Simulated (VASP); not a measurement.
# NaCl (Fm-3m) in VASP: notebook

NaCl is run at these levels: BLYP, LDA; tasks: single point, elastic constants, vibrations by perturbation theory.

Everything below comes from runs of VASP 6.6.1. Logs are shortened: lines on timing, memory, paths and dates and some standing lists are left out, and cuts for length are marked.

## (1) The cell of the first run

Symmetry: Fm-3m, No. 225, cubic system. Conventional cell: a = 5.588 Å, b = 5.588 Å, c = 5.588 Å, α = 90.00°, β = 90.00°, γ = 90.00°. Cl (site symmetry m-3m) has 6 Na at 2.79 Å within 3.7 Å. Within 3.7 Å of Na (site symmetry m-3m) lie 6 Cl at 2.79 Å.

## (2) Single point, BLYP

Input file POSCAR:

```
NaCl
1.0
    0.0000000000      2.7940632177      2.7940632177
    2.7940632177      0.0000000000      2.7940632177
    2.7940632177      2.7940632177      0.0000000000
Cl Na
1 1
Direct
    0.5000000000      0.5000000000      0.5000000000
    0.0000000000      0.0000000000      0.0000000000
```

Input file INCAR.step1:

```
SYSTEM = NaCl
  AGGAC = 1.0
  AGGAX = 1.0
  ALDAC = 0.0
  ALDAX = 1.0
  ALGO = Normal
  EDIFF = 1E-6
  ENCUT = 520
  GGA = B5
  ISIF = 2
  ISMEAR = -1
  LASPH = .TRUE.
  LCHARG = .TRUE.
  LREAL = .FALSE.
  LWAVE = .FALSE.
  NBANDS = 14
  NELM = 80
  PREC = Accurate
  SIGMA = 0.05
```

Input file KPOINTS.step1:

```
k-points
0
G
  5 5 5
  0 0 0
```

Input file INCAR.step2:

```
SYSTEM = NaCl
  AGGAC = 1.0
  AGGAX = 1.0
  ALDAC = 0.0
  ALDAX = 1.0
  ALGO = Normal
  EDIFF = 1E-6
  ENCUT = 520
  GGA = B5
  ICHARG = 11
  ISIF = 2
  ISMEAR = -5
  LASPH = .TRUE.
  LCHARG = .FALSE.
  LORBIT = 11
  LREAL = .FALSE.
  LWAVE = .FALSE.
  NBANDS = 14
  NEDOS = 2001
  NELM = 80
  PREC = Accurate
  SIGMA = 0.05
```

Input file KPOINTS.step2:

```
k-points
0
G
  8 8 8
  0 0 0
```

Potentials or basis: VASP PAW PBE potentials, release 64 (Cl, Na_pv).

Launch:

```
cat potpaw_PBE.64/Cl/POTCAR potpaw_PBE.64/Na_pv/POTCAR > POTCAR
cp INCAR.step1 INCAR
cp KPOINTS.step1 KPOINTS
mpirun -np 1 vasp_std > vasp.out
cp INCAR.step2 INCAR
cp KPOINTS.step2 KPOINTS
mpirun -np 1 vasp_std > vasp.out
```

OUTCAR:

```text
SYSTEM = NaCl
   EDIFF = 1E-6
   ENCUT = 520
   GGA = B5
   ICHARG = 11
   ISIF = 2
   ISMEAR = -5
   LASPH = .TRUE.
   LORBIT = 11
   LREAL = .FALSE.
   NELM = 80
   PREC = Accurate

 ion  position               nearest neighbor table
   1  0.500  0.500  0.500-
   2  0.000  0.000  0.000-

  LATTYP: Found a face centered cubic cell.
 ALAT       =     5.5881264354

  Lattice vectors:

 A1 = (   0.0000000000,   2.7940632177,   2.7940632177)
 A2 = (   2.7940632177,   0.0000000000,   2.7940632177)
 A3 = (   2.7940632177,   2.7940632177,   0.0000000000)

Analysis of symmetry for initial positions (statically):
=====================================================================
 Subroutine PRICEL returns:
 Original cell was already a primitive cell.

 Routine SETGRP: Setting up the symmetry group for a
 face centered cubic supercell.

 Subroutine GETGRP returns: Found 48 space group operations
 (whereof 48 operations were pure point group operations)
 out of a pool of 48 trial point group operations.

The static configuration has the point symmetry O_h .

Analysis of symmetry for dynamics (positions and initial velocities):
=====================================================================
 Subroutine PRICEL returns:
 Original cell was already a primitive cell.

 Routine SETGRP: Setting up the symmetry group for a
 face centered cubic supercell.

 Subroutine GETGRP returns: Found 48 space group operations
 (whereof 48 operations were pure point group operations)
 out of a pool of 48 trial point group operations.

The dynamic configuration has the point symmetry O_h .

 Subroutine INISYM returns: Found 48 space group operations
 (whereof 48 operations are pure point group operations),
 and found     1 'primitive' translations

----------------------------------------------------------------------------------------

                                     Primitive cell

  volume of cell :      43.6253

  direct lattice vectors                    reciprocal lattice vectors
     0.000000000  2.794063218  2.794063218    -0.178950854  0.178950854  0.178950854
     2.794063218  0.000000000  2.794063218     0.178950854 -0.178950854  0.178950854
     2.794063218  2.794063218  0.000000000     0.178950854  0.178950854 -0.178950854

  length of vectors
     3.951402097  3.951402097  3.951402097     0.309951972  0.309951972  0.309951972

  position of ions in fractional coordinates (direct lattice)
     0.500000000  0.500000000  0.500000000
     0.000000000  0.000000000  0.000000000

[... 97 lines left out ...]
     AMIX     =   0.40;   BMIX     =  1.00
     AMIX_MAG =   1.60;   BMIX_MAG =  1.00
  volume/ion in A,a.u.               =      21.81       147.20
  Fermi-wavevector in a.u.,A,eV,Ry     =   1.120825  2.118053 17.092312  1.256249
  Thomas-Fermi vector in A             =   2.257475
   LORBIT       =     11    0 simple, 1 ext, 2 COOP (PROOUT), +10 PAW based schemes
   GGA     = B5    functional components
   LHFCALC =     F    Hartree Fock is set to
   AEXX    =    0.0000 exact exchange contribution
   IVDW    =     0    specifies the selected vdW correction
   LEPSILON=     F    determine dielectric tensor
   LRPA    =     F    only Hartree local field effects (RPA)
 non-spin polarized calculation
 Fermi weights with tetrahedron method with Bloechl corrections
  energy-cutoff  :      520.00
  volume of cell :       43.63
 maximum number of plane-waves:      1211
 NGX is ok and might be reduce to    30

 number of electron      14.0000007 magnetization

 Free energy of the ion-electron system (eV)
  ---------------------------------------------------
  ext. energy  EPLUGINS =         0.00000000
  ---------------------------------------------------
  free energy    TOTEN  =        -6.36648053 eV

  energy without entropy =       -6.36648053  energy(sigma->0) =       -6.36648053

 E-fermi :  -0.2752     XC(G=0):  -7.9702

 val. band max:       -0.2855499483   @ k =   0.0000   0.0000   0.0000
 cond. band min:       4.9818333108   @ k =   0.0000   0.0000   0.0000
 fundamental gap:      5.2673832591
 Fermi energy:        -0.2751563311

 k-point     1 :       0.0000    0.0000    0.0000
  band No.  band energies     occupation
      1     -21.3251      2.00000
      2     -21.3251      2.00000
      3     -21.3251      2.00000
      4     -12.9792      2.00000
      5      -0.2856      2.00000
      6      -0.2855      2.00000
      7      -0.2855      2.00000
      8       4.9818      0.00000
      9      10.8840      0.00000
     10      10.8840      0.00000
     11      10.8840      0.00000
     12      13.0250      0.00000
     13      13.0250      0.00000
     14      15.0467      0.00000
[... 377 lines left out ...]
      1     -21.3507      2.00000
      2     -21.3339      2.00000
      3     -21.3298      2.00000
      4     -12.5818      2.00000
      5      -1.9959      2.00000
      6      -1.0758      2.00000
      7      -0.7165      2.00000
      8       8.2152      0.00000
      9       9.3156      0.00000
     10      10.1980      0.00000
     11      11.5315      0.00000
     12      14.2134      0.00000
     13      15.4870      0.00000
     14      16.4801      0.00000

 [... further k-points ...]

------------------------ aborting loop because EDIFF is reached ----------------------------------------

  FORCE on cell =-STRESS in cart. coord.  units (eV):
  Direction    XX          YY          ZZ          XY          YZ          ZX
  --------------------------------------------------------------------------------------
  -------------------------------------------------------------------------------------
  Total        0.6392842      0.6392842      0.6392842      0.0000000      0.0000000     -0.0000000
  in kB       23.4782568     23.4782568     23.4782568      0.0000000      0.0000000     -0.0000000
  external PRESSURE =      23.4782568 kB  Pullay stress =       0.0000000 kB

 VOLUME and BASIS-vectors are now :
 -----------------------------------------------------------------------------
  energy-cutoff  :      520.00
  volume of cell :       43.63
      direct lattice vectors                 reciprocal lattice vectors
     0.000000000  2.794063218  2.794063218    -0.178950854  0.178950854  0.178950854
     2.794063218  0.000000000  2.794063218     0.178950854 -0.178950854  0.178950854
     2.794063218  2.794063218  0.000000000     0.178950854  0.178950854 -0.178950854

 POSITION                                       TOTAL-FORCE (eV/Angst)
 -----------------------------------------------------------------------------------
      2.79406      2.79406      2.79406        -0.000000     -0.000000      0.000000
      0.00000      0.00000      0.00000         0.000000      0.000000     -0.000000
 -----------------------------------------------------------------------------------
    total drift:                                0.000000      0.000000      0.000000

  FREE ENERGIE OF THE ION-ELECTRON SYSTEM (eV)
  ---------------------------------------------------
  free  energy   TOTEN  =        -6.3664805338 eV

  energy  without entropy=       -6.3664805338  energy(sigma->0) =       -6.36648053

 total charge

# of ion       s       p       d       tot
------------------------------------------
    1        1.603   3.595   0.000   5.198
    2        0.045   5.981   0.000   6.027
--------------------------------------------------
tot          1.648   9.576   0.000  11.225
```

OUTCAR.step1:

```text
SYSTEM = NaCl
   EDIFF = 1E-6
   ENCUT = 520
   GGA = B5
   ISIF = 2
   ISMEAR = -1
   LASPH = .TRUE.
[... 374 lines left out ...]
      2.79406      2.79406      2.79406         0.000000     -0.000000      0.000000
      0.00000      0.00000      0.00000        -0.000000      0.000000     -0.000000
 -----------------------------------------------------------------------------------
    total drift:                               -0.000000      0.000000      0.000000

  FREE ENERGIE OF THE ION-ELECTRON SYSTEM (eV)
  ---------------------------------------------------
  free  energy   TOTEN  =        -6.3662417132 eV

  energy  without entropy=       -6.3662417132  energy(sigma->0) =       -6.36624171
```

OSZICAR.step1:

```text
N       E                     dE             d eps       ncg     rms          rms(c)
DAV:   1     0.102561506225E+03    0.10256E+03   -0.69234E+03   280   0.972E+02
DAV:   2     0.118027887039E+01   -0.10138E+03   -0.93939E+02   316   0.269E+02
DAV:   3    -0.650500373445E+01   -0.76853E+01   -0.76513E+01   364   0.702E+01
DAV:   4    -0.662138093389E+01   -0.11638E+00   -0.11634E+00   316   0.942E+00
DAV:   5    -0.662391922688E+01   -0.25383E-02   -0.25381E-02   364   0.139E+00    0.217E+00
DAV:   6    -0.638492652302E+01    0.23899E+00   -0.40137E-01   346   0.368E+00    0.149E+00
DAV:   7    -0.636512004932E+01    0.19806E-01   -0.89724E-02   360   0.169E+00    0.110E+00
DAV:   8    -0.636639895527E+01   -0.12789E-02   -0.66985E-03   328   0.805E-01    0.328E-01
DAV:   9    -0.636620494826E+01    0.19401E-03   -0.40231E-04   346   0.145E-01    0.116E-01
DAV:  10    -0.636624235256E+01   -0.37404E-04   -0.92001E-05   334   0.876E-02    0.119E-02
DAV:  11    -0.636624171322E+01    0.63933E-06   -0.39562E-06   352   0.235E-02
   1 F= -.63662417E+01 E0= -.63662417E+01  d E =-.666225E-10
```

Run time: 41 s. Hardware: 1 thread of Intel Xeon 8259CL, shared host; peak memory 0.16 GiB.

What came out:

| Property | Result |
| --- | --- |
| Valence electrons inside the program's atomic spheres | Cl 5.20; Na 6.03 |

Caveat: the PAW data sets were made with another functional, which shifts forces and pressure a little.

## (3) Elastic constants, LDA

Input file INCAR:

```
SYSTEM = NaCl
ALGO = Normal ; EDIFF = 1E-8
ENCUT = 600 ; GGA = CA
IBRION = 6 ; ISIF = 3
ISMEAR = 0 ; LASPH = .True.
LCHARG = .True. ; LREAL = .False.
LWAVE = .False. ; NELM = 100
NFREE = 2 ; NSW = 1
POTIM = 0.015 ; PREC = Accurate
SIGMA = 0.01
```

Input file KPOINTS:

```
k-points
0
Gamma
  6 6 6
  0 0 0
```

POSCAR is that of step 2.

Potentials or basis: VASP PAW LDA potentials, release 64 (Cl, Na_pv).

Launch:

```
cat potpaw_LDA.64/Cl/POTCAR potpaw_LDA.64/Na_pv/POTCAR > POTCAR
mpirun -np 1 vasp_std > vasp.out
```

It took 4.4 min on 1 thread of Intel Xeon 8259CL, shared host; peak memory 0.19 GiB.

It converged, with:

```
Elastic constants C11, C12, C44                         : 49, 10, 13 GPa
Voigt bulk modulus                                      : 23 GPa
Highest phonon frequency at Γ, LO-TO splitting left out : 159 cm⁻¹
```

Phonon frequencies in cm⁻¹ (negative: imaginary):
```
              q point        frequencies
(0.000, 0.000, 0.000)  0 0 0 159 159 159
```

Elastic tensor in Voigt notation (GPa, in the Cartesian axes of the cell as first typed):
```
49 10 10  0  0  0
10 49 10  0  0  0
10 10 49  0  0  0
 0  0  0 13  0  0
 0  0  0  0 13  0
 0  0  0  0  0 13
```

Clamped-ion elastic tensor (GPa):
```
49 10 10  0  0  0
10 49 10  0  0  0
10 10 49  0  0  0
 0  0  0 13  0  0
 0  0  0  0 13  0
 0  0  0  0  0 13
```

Pressure term: the cell is under a tension of 1.8 GPa (a pressure of −1.8 GPa), the mean of the first three numbers on OUTCAR's first "in kB" line. That line isn't among those quoted here. VASP's IBRION = 6 tables leave the pressure out of the nine constants of the upper-left block (C11, C12, …, C33). This is a convention, and it matters only for a stressed cell: the moduli and the test of stability need the slopes of stress against strain, which include it. So 1.8 GPa was taken from those nine, and the others, such as C44, are unchanged. That makes C11 49 GPa in place of 51, and the Voigt bulk modulus 23 GPa in place of 25.

Caveat: the cell is under stress, which shifts elastic constants.

## (4) Vibrations by perturbation theory, LDA

Input file INCAR:

```
  PREC = Accurate
  ENCUT = 520
  EDIFF = 1E-8
  ISMEAR = 0
  SIGMA = 0.01
  LREAL = F
  LASPH = T
  NELM = 100
  ALGO = Normal
  ISIF = 2
  LWAVE = F
  LCHARG = F
  IBRION = 8
  NSW = 1
  LEPSILON = T
```

Input file KPOINTS:

```
Automatic mesh
0
Gamma
  6 6 6
```

POSCAR is that of step 3.

Potentials or basis: VASP PAW LDA potentials, release 64 (Cl, Na_pv).

Launch:

```
cat potpaw_LDA.64/Cl/POTCAR potpaw_LDA.64/Na_pv/POTCAR > POTCAR
mpirun -np 1 vasp_std > vasp.out
```

OUTCAR:

```text
PREC = Accurate
   ENCUT = 520
   EDIFF = 1E-8
   ISMEAR = 0
   LREAL = F
   LASPH = T
   NELM = 100
   ISIF = 2
   IBRION = 8
   NSW = 1
   LEPSILON = T

 ion  position               nearest neighbor table
   1  0.500  0.500  0.500-
   2  0.000  0.000  0.000-

  LATTYP: Found a face centered cubic cell.
 ALAT       =     5.5881264354

  Lattice vectors:

 A1 = (   0.0000000000,   2.7940632177,   2.7940632177)
 A2 = (   2.7940632177,   0.0000000000,   2.7940632177)
 A3 = (   2.7940632177,   2.7940632177,   0.0000000000)

Analysis of symmetry for initial positions (statically):
=====================================================================
 Subroutine PRICEL returns:
 Original cell was already a primitive cell.

 Routine SETGRP: Setting up the symmetry group for a
[... 511 lines left out ...]
  z     0.00000     0.00000     0.00000     0.00000     0.00000     0.00000

 SECOND DERIVATIVES (NOT SYMMETRIZED)
 ------------------------------------
               1X          1Y          1Z          2X          2Y          2Z
  1X    -1.298662    0.000000    0.000000    1.298662    0.000000    0.000000
  1Y     0.000000   -1.298662    0.000000    0.000000    1.298662    0.000000
  1Z     0.000000    0.000000   -1.298662    0.000000    0.000000    1.298662
  2X     1.318362    0.000000    0.000000   -1.318362    0.000000    0.000000
  2Y     0.000000    1.318362    0.000000    0.000000   -1.318362    0.000000
  2Z     0.000000    0.000000    1.318362    0.000000    0.000000   -1.318362

 Eigenvectors and eigenvalues of the dynamical matrix
 ----------------------------------------------------

   1 f  =    4.792489 THz    30.112095 2PiTHz  159.860219 cm-1    19.820132 meV
             X         Y         Z           dx          dy          dz
      2.794063  2.794063  2.794063     0.000000    0.624332    0.000000
      0.000000  0.000000  0.000000     0.000000   -0.781159    0.000000
[... 21 lines left out ...]
   6 f/i=    0.017595 THz     0.110553 2PiTHz    0.586909 cm-1     0.072767 meV
             X         Y         Z           dx          dy          dz
      2.794063  2.794063  2.794063     0.000000    0.000000    0.781159
      0.000000  0.000000  0.000000     0.000000    0.000000    0.624332

--------------------------------------------------------------------------------------------------------

 MACROSCOPIC STATIC DIELECTRIC TENSOR IONIC CONTRIBUTION
 ------------------------------------------------------
           3.776355    -0.000000    -0.000000
          -0.000000     3.776355     0.000000
          -0.000000     0.000000     3.776355
 ------------------------------------------------------

 ELASTIC MODULI CONTR FROM IONIC RELAXATION (kBar)
 Direction    XX          YY          ZZ          XY          YZ          ZX
 --------------------------------------------------------------------------------
 XX           0.0000      0.0000      0.0000      0.0000      0.0000      0.0000
 YY           0.0000      0.0000      0.0000      0.0000      0.0000      0.0000
 ZZ           0.0000      0.0000      0.0000      0.0000      0.0000      0.0000
 XY           0.0000      0.0000      0.0000      0.0000      0.0000      0.0000
 YZ           0.0000      0.0000      0.0000      0.0000      0.0000      0.0000
 ZX           0.0000      0.0000      0.0000      0.0000      0.0000      0.0000
 --------------------------------------------------------------------------------

 PIEZOELECTRIC TENSOR IONIC CONTR  for field in x, y, z        (C/m^2)
          XX          YY          ZZ          XY          YZ          ZX
  --------------------------------------------------------------------------------
  x     0.00000     0.00000     0.00000     0.00000     0.00000     0.00000
  y     0.00000     0.00000     0.00000     0.00000     0.00000     0.00000
  z     0.00000     0.00000     0.00000     0.00000     0.00000     0.00000
```

stdout:

```text
POSCAR found type information on POSCAR ClNa
 POSCAR found :  2 types and       2 ions
 scaLAPACK will be used
 LDA part: xc-table for (Slater(with rela. corr.)+CA(PZ))
 , standard interpolation
 POSCAR, INCAR and KPOINTS ok, starting setup
 FFT: planning ... GRIDC
 FFT: planning ... GRID_SOFT
 FFT: planning ... GRID
 WAVECAR not read
 entering main loop
[... 23 lines left out ...]
  Direction:   3
 dielectric tensor                  component  3 :     0.022     0.113     2.611
 Linear response DOF=           2
 Linear response progress:
 first order change of Fermi-energy  -0.92410E-05
 force on displaced ion       1 direction 1 :  -1.299   0.000   0.000
 Born effective charge ion    1 direction 1 :  -1.092   0.000   0.000
 Linear response progress:
 first order change of Fermi-energy  -0.38860E-04
 force on displaced ion       2 direction 1 :  -1.318   0.000   0.000
 Born effective charge ion    2 direction 1 :   1.091   0.000   0.000
 Born effective charges drift removed
 Linear response finished
```

It took 2.5 min on 1 thread of Intel Xeon 8259CL, shared host; peak memory 0.19 GiB.

What came out:

```
Electronic dielectric tensor (diagonal)                 : 2.61
Born charges (mean of the diagonal)                     : Cl -1.09; Na +1.09 e
Highest phonon frequency at Γ, LO-TO splitting left out : 160 cm⁻¹
```

Phonon frequencies in cm⁻¹ (negative: imaginary):
```
              q point           frequencies
(0.000, 0.000, 0.000)  -1 -1 -1 160 160 160
```

Electronic dielectric tensor:
```
2.61 0.00 0.00
0.00 2.61 0.00
0.00 0.00 2.61
```

Born effective charge tensors (e):
atom 1, Cl
```
-1.09  0.00  0.00
 0.00 -1.09  0.00
 0.00  0.00 -1.09
```
atom 2, Na
```
1.09 0.00 0.00
0.00 1.09 0.00
0.00 0.00 1.09
```

Caveat: the cell stands under pressure or tension, which shifts response properties.
